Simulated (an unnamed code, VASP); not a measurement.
**Au: VASP beside the unnamed code**

INCAR

```
SYSTEM = Au
PREC = Accurate
ENCUT = 600
EDIFF = 1E-6
ISMEAR = -1
SIGMA = 0.1
LREAL = .False.
LASPH = .True.
NELM = 60
ALGO = Normal
ISIF = 3
LWAVE = .False.
LCHARG = .False.
GGA = B5
ALDAX = 1.0
AGGAX = 1.0
AGGAC = 1.0
ALDAC = 0.0
IBRION = 2
NSW = 80
EDIFFG = -0.01
```

Contents of KPOINTS:

```
regular mesh
0
Gamma
  13 13 7
  0 0 0
```

The input POSCAR:

```
Au
1.0
    2.8837471341      0.0000000000      0.0000000000
   -1.4418735670      2.4973982762      0.0000000000
    0.0000000000      0.0000000000      4.7091590700
Au
2
Direct
    0.3333333333      0.6666666667      0.2500000000
    0.6666666667      0.3333333333      0.7500000000
```

Input for the unnamed code:

```yaml
crystal:
  lattice:
    - [2.8837471341, 0.0, 0.0]
    - [-1.441873567, 2.4973982762, 0.0]
    - [0.0, 0.0, 4.70915907]
  atoms:
    - { symbol: Au, position: [0.3333333333, 0.6666666667, 0.25] }
    - { symbol: Au, position: [0.6666666667, 0.3333333333, 0.75] }
hamiltonian:
  xc: blyp
  pseudopotentials:
    kind: paw
    paw:
      Au: "pseudopotentials/Au.paw"
basis:
  ecutwfc: 420
  fft_grid_basis: typed
kpoints:
  mp_grid: { grid: [13, 13, 7], shift: [0, 0, 0] }
magnetization:
  spin_polarized: false
scf:
  occupations: { method: fermi_dirac, width: 0.1 }
relax:
  max_steps: 60
  f_tol: 0.01
  cell: {}
```

Alike in both runs: task relaxation of cell and atoms; functional BLYP; k mesh 13 × 13 × 7; occupations fermi-dirac, width 0.1 eV; no spin polarisation.

|  | VASP | unnamed code |
| --- | --- | --- |
| version | VASP 6.6.1 | unnamed code |
| potentials or method | VASP PAW PBE potentials, release 64 (Au), cutoff 600 eV | plane waves (420 eV) with PAW, scalar-relativistic |
| valence electrons in the cell | 22 | 38 |

The unnamed code gave:

| Quantity | Value |
| --- | --- |
| relaxed volume (Å³/atom) | 19.49 |
| relaxed cell length with the largest relative difference (Å) | 2.980 |

Estimate VASP's values.

relaxed volume (Å³/atom): 19.57; relaxed cell length with the largest relative difference (Å): 2.985.

VASP's potentials were made for PBE, not for BLYP. VASP's potentials hold 22 valence electrons a cell and the unnamed code's 38, so a difference there can come from the potentials and not from the codes.

Spin-orbit coupling is off throughout. Noted on VASP's run: the volume moved by over 15 %.
